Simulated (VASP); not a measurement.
# P in VASP: electric field gradients with PBE

Aim: the electric field gradients of P with PBE.

All numbers are computed with VASP 6.6.1; they aren't measurements. Logs are shortened: lines on timing, memory, paths and dates and some standing lists are left out, and cuts for length are marked.

**1. The cell of the first run**

The cell holds a slab with vacuum, 1 atom: a = 2.281 Å, b = 2.281 Å, c = 16.000 Å, α = 90.00°, β = 90.00°, γ = 90.00°.

**2. Electric field gradients, PBE**

INCAR reads:

```
SYSTEM = P
PREC     = Accurate       ! precision mode
ENCUT    = 400            ! plane-wave cutoff, eV
EDIFF    = 1E-8           ! SCF threshold, eV
ISMEAR   = -1             ! smearing method
SIGMA    = 0.02           ! smearing width, eV
LREAL    = .False.        ! projectors in reciprocal space
LASPH    = .True.         ! aspherical terms in the spheres
NELM     = 120            ! most SCF steps
ALGO     = Normal         ! electronic algorithm
ISIF     = 2              ! what is computed and relaxed
LWAVE    = .False.        ! write WAVECAR
LCHARG   = .False.        ! write CHGCAR
LDIPOL   = .True.       
IDIPOL   = 3            
DIPOL    = 0.5 0.5 0.500
GGA      = PE             ! functional
LEFG     = .True.       
NBANDS   = 8              ! bands
GGA_COMPAT= .False.      
NELMDL   = -8
```

KPOINTS reads:

```
Automatic mesh
0
Gamma
  15 15 1
  0 0 0
```

POSCAR reads:

```
P
1.0
    2.2809283490      0.0000000000      0.0000000000
    0.0000000000      2.2809283490      0.0000000000
    0.0000000000      0.0000000000     16.0000000000
P
1
Direct
    0.0000000000      0.0000000000      0.5000000000
```

Potentials or basis: VASP PAW PBE potentials, release 64 (P).

The run is started by

```
cat potpaw_PBE.64/P/POTCAR > POTCAR
mpirun -np 1 vasp_std > vasp.out
```

OUTCAR:

```text
SYSTEM = P
   PREC = Accurate
   ENCUT = 400
   EDIFF = 1E-8
   ISMEAR = -1
   LREAL = .False.
   LASPH = .True.
   NELM = 120
   ISIF = 2
   GGA = PE
   NELMDL = -8

 ion  position               nearest neighbor table
   1  0.000  0.000  0.500-

  LATTYP: Found a simple tetragonal cell.
 ALAT       =     2.2809283490
 C/A-ratio  =     7.0146876850

  Lattice vectors:

 A1 = (   2.2809283490,   0.0000000000,   0.0000000000)
 A2 = (   0.0000000000,   2.2809283490,   0.0000000000)
 A3 = (   0.0000000000,   0.0000000000,  16.0000000000)

Analysis of symmetry for initial positions (statically):
=====================================================================
 Subroutine PRICEL returns:
 Original cell was already a primitive cell.

 Routine SETGRP: Setting up the symmetry group for a
 simple tetragonal supercell.

 Subroutine GETGRP returns: Found 16 space group operations
 (whereof 16 operations were pure point group operations)
 out of a pool of 16 trial point group operations.

The static configuration has the point symmetry D_4h.

Analysis of symmetry for dynamics (positions and initial velocities):
=====================================================================
 Subroutine PRICEL returns:
 Original cell was already a primitive cell.

 Routine SETGRP: Setting up the symmetry group for a
 simple tetragonal supercell.

 Subroutine GETGRP returns: Found 16 space group operations
 (whereof 16 operations were pure point group operations)
 out of a pool of 16 trial point group operations.

The dynamic configuration has the point symmetry D_4h.

 Subroutine INISYM returns: Found 16 space group operations
 (whereof 16 operations are pure point group operations),
 and found     1 'primitive' translations

----------------------------------------------------------------------------------------

                                     Primitive cell

  volume of cell :      83.2421

  direct lattice vectors                    reciprocal lattice vectors
     2.280928349  0.000000000  0.000000000     0.438417980  0.000000000  0.000000000
     0.000000000  2.280928349  0.000000000     0.000000000  0.438417980  0.000000000
     0.000000000  0.000000000 16.000000000     0.000000000  0.000000000  0.062500000

  length of vectors
     2.280928349  2.280928349 16.000000000     0.438417980  0.438417980  0.062500000

  position of ions in fractional coordinates (direct lattice)
     0.000000000  0.000000000  0.500000000

  ion indices of the primitive-cell ions
   primitive index   ion index
                 1           1

----------------------------------------------------------------------------------------

 KPOINTS: Automatic mesh

Automatic generation of k-mesh.
 Grid dimensions read from file:
 generate k-points for:   15   15    1

 Generating k-lattice:

  Cartesian coordinates                     Fractional coordinates (reciprocal lattice)
     0.029227865  0.000000000  0.000000000     0.066666667  0.000000000  0.000000000
     0.000000000  0.029227865  0.000000000     0.000000000  0.066666667  0.000000000
     0.000000000  0.000000000  0.062500000     0.000000000  0.000000000  1.000000000

  Length of vectors
     0.029227865  0.029227865  0.062500000

  Shift w.r.t. Gamma in fractional coordinates (k-lattice)
     0.000000000  0.000000000  0.000000000

 Subroutine IBZKPT returns following result:
 ===========================================

 Found     36 irreducible k-points:

 Following reciprocal coordinates:
            Coordinates               Weight
  0.000000  0.000000  0.000000      1.000000
  0.066667  0.000000  0.000000      4.000000
  0.133333  0.000000  0.000000      4.000000
  0.200000  0.000000  0.000000      4.000000
  0.266667  0.000000  0.000000      4.000000
  0.333333  0.000000  0.000000      4.000000
[... 16 lines left out ...]
  0.266667  0.200000  0.000000      8.000000
  0.333333  0.200000  0.000000      8.000000
 [... further k-points ...]
   k-points           NKPTS =     36   k-points in BZ     NKDIM =     36   number of bands    NBANDS=      8
   number of dos      NEDOS =    301   number of ions     NIONS =      1
   total plane-waves  NPLWV =  27648
   dimension x,y,z NGX =    16 NGY =   16 NGZ =  108
   dimension x,y,z NGXF=    32 NGYF=   32 NGZF=  216
   ions per type =               1
   NGX,Y,Z   is equivalent  to a cutoff of  11.66, 11.66, 11.22 a.u.
   NGXF,Y,Z  is equivalent  to a cutoff of  23.32, 23.32, 22.44 a.u.
 SYSTEM =  P
   PREC   = accura    normal or accurate (medium, high low for compatibility)
   ISTART =      0    job   : 0-new  1-cont  2-samecut
   ICHARG =      2    charge: 1-file 2-atom 10-const
   ISPIN  =      1    spin polarized calculation?
   LNONCOLLINEAR =      F non collinear calculations
   LSORBIT =      F    spin-orbit coupling
   LASPH  =      T    aspherical Exc in radial PAW
   ENCUT  =  400.0 eV  29.40 Ry    5.42 a.u.   3.72  3.72 26.09*2*pi/ulx,y,z
   NELM   =    120;   NELMIN=  2; NELMDL= -8     # of ELM steps
   EDIFF  = 0.1E-07   stopping-criterion for ELM
   LREAL  =      F    real-space projection
   EDIFFG = 0.1E-06   stopping-criterion for IOM
   NSW    =      0    number of steps for IOM
   IBRION =     -1    ionic relax: 0-MD 1-quasi-New 2-CG
   NFREE  =      0    steps in history (QN), initial steepest desc. (CG)
   ISIF   =      2    stress and relaxation
   ISYM   =      2    0-nonsym 1-usesym 2-fastsym
   POTIM  = 0.5000    time-step for ionic-motion
   TEBEG  =    0.0;   TEEND  =   0.0 temperature during run
   PSTRESS=    0.0 pullay stress
   NELECT =       5.0000    total number of electrons
   NUPDOWN=      -1.0000    fix difference up-down
   EMIN   =  10.00;   EMAX   =-10.00  energy-range for DOS
   EFERMI =   0.00;   METHOD = LEGACY
   ISMEAR =    -1;   SIGMA  =   0.02  broadening in eV -4-tet -1-fermi 0-gaus
   EFERMI_NEDOS =   21; number of points for ismear=-14 and -15
   IALGO  =     38    algorithm
   IMIX   =      4    mixing-type and parameters
     AMIX     =   0.40;   BMIX     =  1.00
     AMIX_MAG =   1.60;   BMIX_MAG =  1.00
  volume/ion in A,a.u.               =      83.24       561.75
  Fermi-wavevector in a.u.,A,eV,Ry     =   0.641136  1.211572  5.592754  0.411056
  Thomas-Fermi vector in A             =   1.707376
   LORBIT       =      0    0 simple, 1 ext, 2 COOP (PROOUT), +10 PAW based schemes
   GGA     = PE    functional components
   LHFCALC =     F    Hartree Fock is set to
   AEXX    =    0.0000 exact exchange contribution
   IVDW    =     0    specifies the selected vdW correction
   LEPSILON=     F    determine dielectric tensor
   LRPA    =     F    only Hartree local field effects (RPA)
 non-spin polarized calculation
  energy-cutoff  :      400.00
  volume of cell :       83.24
 maximum number of plane-waves:      1533
 NGX is ok and might be reduce to    16
   NGX =  7   NGY =  7   NGZ = 53

 dipolmoment           0.000000      0.000000     -0.000000 electrons x Angstroem

 number of electron       5.0000000 magnetization

 dipolmoment           0.000000      0.000000      0.000000 electrons x Angstroem

 Free energy of the ion-electron system (eV)
  ---------------------------------------------------
  ext. energy  EPLUGINS =         0.00000000
  ---------------------------------------------------
  free energy    TOTEN  =        -4.86499053 eV

  energy without entropy =       -4.86316493  energy(sigma->0) =       -4.86407773

 E-fermi :  -2.5401     XC(G=0):  -2.8218

 val. band max:       -2.6059579719   @ k =   0.4000   0.4000   0.0000
 cond. band min:      -2.5324152153   @ k =   0.4667   0.0667   0.0000
 fundamental gap:      0.0735427566
 Fermi energy:        -2.5401496193

 k-point     1 :       0.0000    0.0000    0.0000
  band No.  band energies     occupation
      1     -17.6325      2.00000
      2      -7.2440      2.00000
      3       0.7211      0.00000
      4       2.3086      0.00000
      5       2.7090      0.00000
      6       4.5894      0.00000
      7       4.6498      0.00000
      8       6.4014      0.00000
[... 243 lines left out ...]
 k-point    24 :       0.3333    0.2000    0.0000
  band No.  band energies     occupation
      1     -13.6377      2.00000
      2      -5.0840      2.00000
      3      -3.5341      2.00000
      4       2.0085      0.00000
      5       5.2132      0.00000
      6       6.1015      0.00000
      7       7.0247      0.00000
      8       7.0902      0.00000

 [... further k-points ...]

------------------------ aborting loop because EDIFF is reached ----------------------------------------

 vacuum level on the upper side and lower side of the slab       (xc-potential included)        -0.066        -0.066

  FORCE on cell =-STRESS in cart. coord.  units (eV):
  Direction    XX          YY          ZZ          XY          YZ          ZX
  --------------------------------------------------------------------------------------
  -------------------------------------------------------------------------------------
  Total        0.5082053      0.5082053     -0.0015901      0.0000000      0.0000000      0.0000000
  in kB        9.7815243      9.7815243     -0.0306056      0.0000000      0.0000000      0.0000000
  external PRESSURE =       6.5108143 kB  Pullay stress =       0.0000000 kB

 VOLUME and BASIS-vectors are now :
 -----------------------------------------------------------------------------
  energy-cutoff  :      400.00
  volume of cell :       83.24
      direct lattice vectors                 reciprocal lattice vectors
     2.280928349  0.000000000  0.000000000     0.438417980  0.000000000  0.000000000
     0.000000000  2.280928349  0.000000000     0.000000000  0.438417980  0.000000000
     0.000000000  0.000000000 16.000000000     0.000000000  0.000000000  0.062500000

 POSITION                                       TOTAL-FORCE (eV/Angst)
 -----------------------------------------------------------------------------------
      0.00000      0.00000      8.00000         0.000000      0.000000      0.000000
 -----------------------------------------------------------------------------------
    total drift:                                0.000000      0.000000      0.000000

  FREE ENERGIE OF THE ION-ELECTRON SYSTEM (eV)
  ---------------------------------------------------
  free  energy   TOTEN  =        -4.8649905310 eV

  energy  without entropy=       -4.8631649318  energy(sigma->0) =       -4.86407773

 Electric field gradients (V/A^2)
---------------------------------------------------------------------
 ion       V_xx      V_yy      V_zz      V_xy      V_xz      V_yz
---------------------------------------------------------------------
   1       9.362     9.362   -18.725    -0.000    -0.000    -0.000
---------------------------------------------------------------------

 Electric field gradients after diagonalization (V/A^2)
 (convention: |V_zz| > |V_xx| > |V_yy|)
----------------------------------------------------------------------
 ion       V_xx      V_yy      V_zz     asymmetry (V_yy - V_xx)/ V_zz
----------------------------------------------------------------------
   1       9.362     9.362   -18.725       0.000
----------------------------------------------------------------------

           NMR quadrupolar parameters

 Cq : quadrupolar parameter    Cq=e*Q*V_zz/h
 eta: asymmetry parameters     (V_yy - V_xx)/ V_zz
 Q  : nuclear electric quadrupole moment in mb (millibarn)
----------------------------------------------------------------------
 ion       Cq(MHz)       eta       Q (mb)
----------------------------------------------------------------------
   1      -0.045       0.000       1.000
----------------------------------------------------------------------

 vacuum level on the upper side and lower side of the slab         2.427         2.427
```

It took 22 s on 1 thread of Intel Xeon 8481C, shared host; peak memory 0.16 GiB.

What came out:

| Item | Value |
| --- | --- |
| Free energy | -4.8650 eV |
| Band gap on the k mesh | zero (an odd number of electrons rules out a gap without spin polarisation) |
| Largest electric field gradient by atom | P -18.7 V/Å² |

Electric field gradients, principal values (V/Å²):
```tsv
atom	least	middle	greatest (by size)
1 P	9.362	9.362	-18.725
```

Caveat: without QUAD_EFG the Cq values of the log hold for a quadrupole moment of 1 mb, not for the nuclei; an odd number of electrons without spin polarisation forces a metal; a magnetic or distorted state may lie lower.

The gap in the log of VASP goes by the Fermi energy; the results here count the filled bands.